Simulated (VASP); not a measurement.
# Ni (Fm-3m) in VASP: notebook

The runs below take Ni through single point, with PBE.

All numbers are computed with VASP 6.6.1; they aren't measurements. Logs are shortened: lines on timing, memory, paths and dates and some standing lists are left out, and cuts for length are marked.

## Step 1: The cell of the first run

The structure is cubic, space group Fm-3m (No. 225). Conventional cell: a = 3.534 Å, b = 3.534 Å, c = 3.534 Å, α = 90.00°, β = 90.00°, γ = 90.00°. Ni (site symmetry m-3m) has 12 Ni at 2.50 Å within 3.3 Å.

## Step 2: Single point, PBE, collinear spin, ferromagnetic start

The input, INCAR:

```
  PREC = Accurate
  ENCUT = 600
  EDIFF = 1E-6
  ISMEAR = -1
  SIGMA = 0.1
  LREAL = False
  LASPH = True
  NELM = 200
  ALGO = Normal
  ISIF = 2
  LWAVE = False
  LCHARG = False
  ISPIN = 2
  MAGMOM = 1.19
  LORBIT = 11
  NUPDOWN = 1.19
  LMAXMIX = 4
  GGA = PE
  NBANDS = 15
  GGA_COMPAT = False
```

The input, KPOINTS:

```
regular mesh
0
Gamma
  13 13 13
```

The input, POSCAR:

```
Ni
1.0
    0.0000000000      1.7672500000      1.7672500000
    1.7672500000      0.0000000000      1.7672500000
    1.7672500000      1.7672500000      0.0000000000
Ni
1
Direct
    0.0000000000      0.0000000000      0.0000000000
```

Potentials or basis: VASP PAW PBE potentials, release 64 (Ni).

The run is started by

```console
> cat potpaw_PBE.64/Ni/POTCAR > POTCAR
> mpirun -np 1 vasp_std > vasp.out
```

OUTCAR:

```text
PREC = Accurate
   ENCUT = 600
   EDIFF = 1E-6
   ISMEAR = -1
   LREAL = False
   LASPH = True
   NELM = 200
   ISIF = 2
   ISPIN = 2
   LORBIT = 11
   NUPDOWN = 1.19
   GGA = PE

 ion  position               nearest neighbor table
   1  0.000  0.000  0.000-

  LATTYP: Found a face centered cubic cell.
 ALAT       =     3.5345000000

  Lattice vectors:

 A1 = (   0.0000000000,   1.7672500000,   1.7672500000)
 A2 = (   1.7672500000,   0.0000000000,   1.7672500000)
 A3 = (   1.7672500000,   1.7672500000,   0.0000000000)

Analysis of symmetry for initial positions (statically):
=====================================================================
 Subroutine PRICEL returns:
 Original cell was already a primitive cell.

 Routine SETGRP: Setting up the symmetry group for a
 face centered cubic supercell.

 Subroutine GETGRP returns: Found 48 space group operations
 (whereof 48 operations were pure point group operations)
 out of a pool of 48 trial point group operations.

The static configuration has the point symmetry O_h .

Analysis of symmetry for dynamics (positions and initial velocities):
=====================================================================
 Subroutine PRICEL returns:
 Original cell was already a primitive cell.

 Routine SETGRP: Setting up the symmetry group for a
 face centered cubic supercell.

 Subroutine GETGRP returns: Found 48 space group operations
 (whereof 48 operations were pure point group operations)
 out of a pool of 48 trial point group operations.

The dynamic configuration has the point symmetry O_h .

Analysis of structural, dynamic, and magnetic symmetry:
=====================================================================
 Subroutine PRICEL returns:
 Original cell was already a primitive cell.

 Routine SETGRP: Setting up the symmetry group for a
 face centered cubic supercell.

 Subroutine GETGRP returns: Found 48 space group operations
 (whereof 48 operations were pure point group operations)
 out of a pool of 48 trial point group operations.

The overall configuration has the point symmetry O_h .

 Subroutine INISYM returns: Found 48 space group operations
 (whereof 48 operations are pure point group operations),
 and found     1 'primitive' translations

----------------------------------------------------------------------------------------

                                     Primitive cell

  volume of cell :      11.0389

  direct lattice vectors                    reciprocal lattice vectors
     0.000000000  1.767250000  1.767250000    -0.282925449  0.282925449  0.282925449
     1.767250000  0.000000000  1.767250000     0.282925449 -0.282925449  0.282925449
     1.767250000  1.767250000  0.000000000     0.282925449  0.282925449 -0.282925449

  length of vectors
     2.499268918  2.499268918  2.499268918     0.490041253  0.490041253  0.490041253

  position of ions in fractional coordinates (direct lattice)
     0.000000000  0.000000000  0.000000000

  ion indices of the primitive-cell ions
   primitive index   ion index
                 1           1

----------------------------------------------------------------------------------------

 KPOINTS: regular mesh

Automatic generation of k-mesh.
 Grid dimensions read from file:
 generate k-points for:   13   13   13

 Generating k-lattice:

  Cartesian coordinates                     Fractional coordinates (reciprocal lattice)
    -0.021763496  0.021763496  0.021763496     0.076923077  0.000000000  0.000000000
     0.021763496 -0.021763496  0.021763496     0.000000000  0.076923077  0.000000000
     0.021763496  0.021763496 -0.021763496     0.000000000  0.000000000  0.076923077

  Length of vectors
     0.037695481  0.037695481  0.037695481

  Shift w.r.t. Gamma in fractional coordinates (k-lattice)
     0.000000000  0.000000000  0.000000000

 Subroutine IBZKPT returns following result:
 ===========================================

 Found     84 irreducible k-points:

 Following reciprocal coordinates:
            Coordinates               Weight
  0.000000  0.000000  0.000000      1.000000
  0.076923  0.000000  0.000000      8.000000
  0.153846  0.000000  0.000000      8.000000
  0.230769  0.000000  0.000000      8.000000
  0.307692  0.000000  0.000000      8.000000
  0.384615  0.000000  0.000000      8.000000
[... 16 lines left out ...]
  0.384615  0.153846  0.000000     24.000000
  0.461538  0.153846  0.000000     24.000000
 [... further k-points ...]
   k-points           NKPTS =     84   k-points in BZ     NKDIM =     84   number of bands    NBANDS=     15
   number of dos      NEDOS =    301   number of ions     NIONS =      1
   total plane-waves  NPLWV =   8000
   dimension x,y,z NGX =    20 NGY =   20 NGZ =   20
   dimension x,y,z NGXF=    40 NGYF=   40 NGZF=   40
   ions per type =               1
   NGX,Y,Z   is equivalent  to a cutoff of  13.30, 13.30, 13.30 a.u.
   NGXF,Y,Z  is equivalent  to a cutoff of  26.61, 26.61, 26.61 a.u.
 SYSTEM =  unknown system
   PREC   = accura    normal or accurate (medium, high low for compatibility)
   ISTART =      0    job   : 0-new  1-cont  2-samecut
   ICHARG =      2    charge: 1-file 2-atom 10-const
   ISPIN  =      2    spin polarized calculation?
   LNONCOLLINEAR =      F non collinear calculations
   LSORBIT =      F    spin-orbit coupling
   LASPH  =      T    aspherical Exc in radial PAW
   ENCUT  =  600.0 eV  44.10 Ry    6.64 a.u.   4.99  4.99  4.99*2*pi/ulx,y,z
   NELM   =    200;   NELMIN=  2; NELMDL= -5     # of ELM steps
   EDIFF  = 0.1E-05   stopping-criterion for ELM
   LREAL  =      F    real-space projection
   EDIFFG = 0.1E-04   stopping-criterion for IOM
   NSW    =      0    number of steps for IOM
   IBRION =     -1    ionic relax: 0-MD 1-quasi-New 2-CG
   NFREE  =      0    steps in history (QN), initial steepest desc. (CG)
   ISIF   =      2    stress and relaxation
   ISYM   =      2    0-nonsym 1-usesym 2-fastsym
   POTIM  = 0.5000    time-step for ionic-motion
   TEBEG  =    0.0;   TEEND  =   0.0 temperature during run
   PSTRESS=    0.0 pullay stress
   NELECT =      10.0000    total number of electrons
   NUPDOWN=       1.1900    fix difference up-down
   EMIN   =  10.00;   EMAX   =-10.00  energy-range for DOS
   EFERMI =   0.00;   METHOD = LEGACY
   ISMEAR =    -1;   SIGMA  =   0.10  broadening in eV -4-tet -1-fermi 0-gaus
   EFERMI_NEDOS =   21; number of points for ismear=-14 and -15
   IALGO  =     38    algorithm
   IMIX   =      4    mixing-type and parameters
     AMIX     =   0.40;   BMIX     =  1.00
     AMIX_MAG =   1.60;   BMIX_MAG =  1.00
  volume/ion in A,a.u.               =      11.04        74.49
  Fermi-wavevector in a.u.,A,eV,Ry     =   1.584043  2.993406 34.139613  2.509191
  Thomas-Fermi vector in A             =   2.683721
   LORBIT       =     11    0 simple, 1 ext, 2 COOP (PROOUT), +10 PAW based schemes
   GGA     = PE    functional components
   LHFCALC =     F    Hartree Fock is set to
   AEXX    =    0.0000 exact exchange contribution
   IVDW    =     0    specifies the selected vdW correction
   LEPSILON=     F    determine dielectric tensor
   LRPA    =     F    only Hartree local field effects (RPA)
 spin polarized calculation
  energy-cutoff  :      600.00
  volume of cell :       11.04
 maximum number of plane-waves:       379
   NGX =  9   NGY =  9   NGZ =  9

 number of electron      10.0000010 magnetization       1.1900002

 Free energy of the ion-electron system (eV)
  ---------------------------------------------------
  ext. energy  EPLUGINS =         0.00000000
  ---------------------------------------------------
  free energy    TOTEN  =        -5.26067024 eV

  energy without entropy =       -5.21474850  energy(sigma->0) =       -5.23770937

 E-fermi :   8.9447     XC(G=0): -13.2028

 val. band max:       10.4742146826   @ k =   0.4615   0.3846   0.0000
 cond. band min:       8.9453901405   @ k =  -0.3077   0.3077   0.0000
 fundamental gap:     -1.5288245421
 Fermi energy:        10.6929378826

 spin component 1

 k-point     1 :       0.0000    0.0000    0.0000
  band No.  band energies     occupation
      1       0.1312      1.00000
      2       6.2971      1.00000
      3       6.2971      1.00000
      4       6.2971      1.00000
      5       7.4085      1.00000
      6       7.4085      1.00000
      7      32.6662      0.00000
      8      36.3789      0.00000
      9      36.3789      0.00000
     10      36.3789      0.00000
     11      39.2003      0.00000
     12      39.2003      0.00000
     13      39.2003      0.00000
     14      42.2959      0.00000
     15      48.3648      0.00000
[... 397 lines left out ...]
 k-point    24 :       0.4615    0.1538    0.0000
  band No.  band energies     occupation
      1       4.4250      1.00000
      2       5.9848      1.00000
      3       6.3851      1.00000
      4       6.6887      1.00000
      5       8.0586      1.00000
      6       9.6219      0.99998
      7      16.6955      0.00000
      8      27.6277      0.00000
      9      29.2515      0.00000
     10      31.4005      0.00000
     11      41.3393      0.00000
     12      41.5354      0.00000
     13      44.4388      0.00000
     14      47.5934      0.00000
     15      54.1201      0.00000

 [... further k-points ...]

 spin component 2

 k-point     1 :       0.0000    0.0000    0.0000
  band No.  band energies     occupation
      1       0.3484      1.00000
      2       7.5269      1.00000
      3       7.5269      1.00000
      4       7.5269      1.00000
      5       8.5073      0.98755
      6       8.5073      0.98755
      7      32.7363      0.00000
      8      36.6317      0.00000
      9      36.6317      0.00000
     10      36.6317      0.00000
     11      39.5936      0.00000
     12      39.5936      0.00000
     13      39.5936      0.00000
     14      42.4608      0.00000
     15      48.8333      0.00000
[... 397 lines left out ...]
 k-point    24 :       0.4615    0.1538    0.0000
  band No.  band energies     occupation
      1       5.1759      1.00000
      2       6.8685      1.00000
      3       7.4243      1.00000
      4       7.8161      0.99999
      5       9.3261      0.02158
      6      10.4750      0.00000
      7      17.2837      0.00000
      8      27.9520      0.00000
      9      29.6014      0.00000
     10      31.7222      0.00000
     11      41.5846      0.00000
     12      41.8360      0.00000
     13      44.7653      0.00000
     14      48.0972      0.00000
     15      56.4021      0.00000

 [... further k-points ...]

------------------------ aborting loop because EDIFF is reached ----------------------------------------

  FORCE on cell =-STRESS in cart. coord.  units (eV):
  Direction    XX          YY          ZZ          XY          YZ          ZX
  --------------------------------------------------------------------------------------
  -------------------------------------------------------------------------------------
  Total        0.2368031      0.2368031      0.2368031     -0.0000000     -0.0000000     -0.0000000
  in kB       34.3695631     34.3695631     34.3695631     -0.0000000     -0.0000000     -0.0000000
  external PRESSURE =      34.3695631 kB  Pullay stress =       0.0000000 kB

 VOLUME and BASIS-vectors are now :
 -----------------------------------------------------------------------------
  energy-cutoff  :      600.00
  volume of cell :       11.04
      direct lattice vectors                 reciprocal lattice vectors
     0.000000000  1.767250000  1.767250000    -0.282925449  0.282925449  0.282925449
     1.767250000  0.000000000  1.767250000     0.282925449 -0.282925449  0.282925449
     1.767250000  1.767250000  0.000000000     0.282925449  0.282925449 -0.282925449

 POSITION                                       TOTAL-FORCE (eV/Angst)
 -----------------------------------------------------------------------------------
      0.00000      0.00000      0.00000         0.000000      0.000000      0.000000
 -----------------------------------------------------------------------------------
    total drift:                                0.000000      0.000000      0.000000

  FREE ENERGIE OF THE ION-ELECTRON SYSTEM (eV)
  ---------------------------------------------------
  free  energy   TOTEN  =        -5.2606702351 eV

  energy  without entropy=       -5.2147484990  energy(sigma->0) =       -5.23770937

 total charge

# of ion       s       p       d       tot
------------------------------------------
    1        0.512   0.529   8.222   9.263

 magnetization (x)

# of ion       s       p       d       tot
------------------------------------------
    1        0.021   0.037   1.108   1.166
```

Run time: 23 s. Hardware: 1 thread of Intel Xeon 8481C, shared host; peak memory 0.15 GiB.

What came out:

* Free energy: -5.2607 eV
* Pressure: 3.4 GPa
* Net moment: 1.19 μB per cell
* Site moments: Ni +1.17 μB
* Valence electrons inside the program's atomic spheres: Ni 9.26

Caveat: the cell stands under pressure; the total moment is fixed, so each spin has its own Fermi level and the state may be an excited one.

## Step 3: Single point, PBE, collinear spin, ferromagnetic start

The input, INCAR:

```
SYSTEM = Ni
PREC = Accurate
ENCUT = 600
EDIFF = 1E-6
ISMEAR = -1
SIGMA = 0.1
LREAL = .False.
LASPH = .True.
NELM = 200
ALGO = Normal
ISIF = 2
LWAVE = .False.
LCHARG = .False.
ISPIN = 2
MAGMOM = 0.48
LORBIT = 11
NUPDOWN = 0.48
LMAXMIX = 4
GGA = PE
NBANDS = 15
GGA_COMPAT = .False.
```

The input, KPOINTS:

```
regular mesh
0
Gamma
  13 13 13
  0 0 0
```

POSCAR is that of step 2.

Potentials or basis: VASP PAW PBE potentials, release 64 (Ni).

The run is started by

```console
> cat potpaw_PBE.64/Ni/POTCAR > POTCAR
> mpirun -np 1 vasp_std > vasp.out
```

Run time: 29 s. Hardware: 1 thread of Intel Xeon 8481C, shared host; peak memory 0.15 GiB.

The run converged. Its results:

| Item | Value |
| --- | --- |
| Free energy | -5.4888 eV |
| Pressure | -2.7 GPa |
| Net moment | 0.48 μB per cell |
| Site moments | Ni +0.49 μB |
| Valence electrons inside the program's atomic spheres | Ni 9.29 |

Caveat: the total moment is fixed, so each spin has its own Fermi level and the state may be an excited one.

## Step 4: Single point, PBE, collinear spin, ferromagnetic start

The input, INCAR:

```
  ALGO = Normal
  EDIFF = 1E-6
  ENCUT = 600
  GGA = PE
  GGA_COMPAT = False
  ISIF = 2
  ISMEAR = -1
  ISPIN = 2
  LASPH = True
  LCHARG = False
  LMAXMIX = 4
  LORBIT = 11
  LREAL = False
  LWAVE = False
  MAGMOM = 0.95
  NBANDS = 15
  NELM = 200
  NUPDOWN = 0.95
  PREC = Accurate
  SIGMA = 0.1
```

The input, KPOINTS:

```
k-points
0
Gamma
  13 13 13
```

POSCAR is that of step 3.

Potentials or basis: VASP PAW PBE potentials, release 64 (Ni).

The run is started by

```console
> cat potpaw_PBE.64/Ni/POTCAR > POTCAR
> mpirun -np 1 vasp_std > vasp.out
```

OUTCAR:

```text
EDIFF = 1E-6
   ENCUT = 600
   GGA = PE
   ISIF = 2
   ISMEAR = -1
   ISPIN = 2
   LASPH = True
   LORBIT = 11
   LREAL = False
   NELM = 200
   NUPDOWN = 0.95
   PREC = Accurate

 ion  position               nearest neighbor table
   1  0.000  0.000  0.000-

  LATTYP: Found a face centered cubic cell.
 ALAT       =     3.5345000000

  Lattice vectors:

 A1 = (   0.0000000000,   1.7672500000,   1.7672500000)
 A2 = (   1.7672500000,   0.0000000000,   1.7672500000)
[... 1071 lines left out ...]
  -------------------------------------------------------------------------------------
  Total        0.0152752      0.0152752      0.0152752     -0.0000000      0.0000000      0.0000000
  in kB        2.2170383      2.2170383      2.2170383     -0.0000000      0.0000000      0.0000000
  external PRESSURE =       2.2170383 kB  Pullay stress =       0.0000000 kB

 VOLUME and BASIS-vectors are now :
 -----------------------------------------------------------------------------
  energy-cutoff  :      600.00
  volume of cell :       11.04
      direct lattice vectors                 reciprocal lattice vectors
     0.000000000  1.767250000  1.767250000    -0.282925449  0.282925449  0.282925449
     1.767250000  0.000000000  1.767250000     0.282925449 -0.282925449  0.282925449
     1.767250000  1.767250000  0.000000000     0.282925449  0.282925449 -0.282925449

 POSITION                                       TOTAL-FORCE (eV/Angst)
 -----------------------------------------------------------------------------------
      0.00000      0.00000      0.00000        -0.000000      0.000000     -0.000000
 -----------------------------------------------------------------------------------
    total drift:                                0.000000      0.000000      0.000000

  FREE ENERGIE OF THE ION-ELECTRON SYSTEM (eV)
  ---------------------------------------------------
  free  energy   TOTEN  =        -5.4278896637 eV

  energy  without entropy=       -5.3815224268  energy(sigma->0) =       -5.40470605

 total charge

# of ion       s       p       d       tot
------------------------------------------
    1        0.502   0.505   8.267   9.275

 magnetization (x)

# of ion       s       p       d       tot
------------------------------------------
    1        0.007   0.001   0.940   0.947
```

stdout:

```text
POSCAR found type information on POSCAR Ni
 POSCAR found :  1 types and       1 ions
 scaLAPACK will be used
 LDA part: xc-table for (Slater+PW92), standard interpolation
 POSCAR, INCAR and KPOINTS ok, starting setup
 FFT: planning ... GRIDC
 FFT: planning ... GRID_SOFT
 FFT: planning ... GRID
 WAVECAR not read
 entering main loop
```

Run time: 55 s. Hardware: 1 thread of Intel Xeon 8481C, shared host; peak memory 0.15 GiB.

Results:

| Property | Result |
| --- | --- |
| Free energy | -5.4279 eV |
| Pressure | 0.2 GPa |
| Net moment | 0.95 μB per cell |
| Site moments | Ni +0.95 μB |
| Valence electrons inside the program's atomic spheres | Ni 9.28 |

Caveat: the total moment is fixed, so each spin has its own Fermi level and the state may be an excited one.

## Step 5: Single point, PBE, collinear spin, ferromagnetic start

The input, INCAR:

```
SYSTEM = Ni
PREC = Accurate
ENCUT = 600
EDIFF = 1E-6
ISMEAR = -1
SIGMA = 0.1
LREAL = .False.
LASPH = .True.
NELM = 200
ALGO = Normal
ISIF = 2
LWAVE = .False.
LCHARG = .False.
ISPIN = 2
MAGMOM = 0.24
LORBIT = 11
NUPDOWN = 0.24
LMAXMIX = 4
GGA = PE
NBANDS = 15
GGA_COMPAT = .False.
```

The input, KPOINTS:

```
regular mesh
0
Gamma
  13 13 13
  0 0 0
```

POSCAR is that of step 4.

The run is started by

```console
> cat potpaw_PBE.64/Ni/POTCAR > POTCAR
> mpirun -np 1 vasp_std > vasp.out
```

Wall time 45 s (1 thread of AMD EPYC (Zen 3), shared host); peak memory 0.12 GiB.

The run converged. Its results:

| Property | Result |
| --- | --- |
| Free energy | -5.4686 eV |
| Pressure | -3.1 GPa |
| Net moment | 0.24 μB per cell |
| Site moments | Ni +0.25 μB |
| Valence electrons inside the program's atomic spheres | Ni 9.29 |

Caveat: the cell stands under tension; the total moment is fixed, so each spin has its own Fermi level and the state may be an excited one.

## Step 6: Overview

```csv
fixed moment (μB),pressure (GPa),moment (μB)
1.19,3.4,1.19
0.48,-2.7,0.48
0.95,0.2,0.95
0.24,-3.1,0.24
```

Alike in all rows: task single point; level PBE; potentials or basis VASP PAW PBE potentials, release 64 (Ni); spin collinear, ferromagnetic start; cell as given; k mesh 13 × 13 × 13; cutoff (eV) 600; smearing fermi-dirac 0.1 eV.

Caveats: the total moment is fixed, so each spin has its own Fermi level and the state may be an excited one; the cell stands under pressure (at least some runs); the cell stands under tension (at least some runs).

Absolute energies hang on the potentials; compare differences alone.
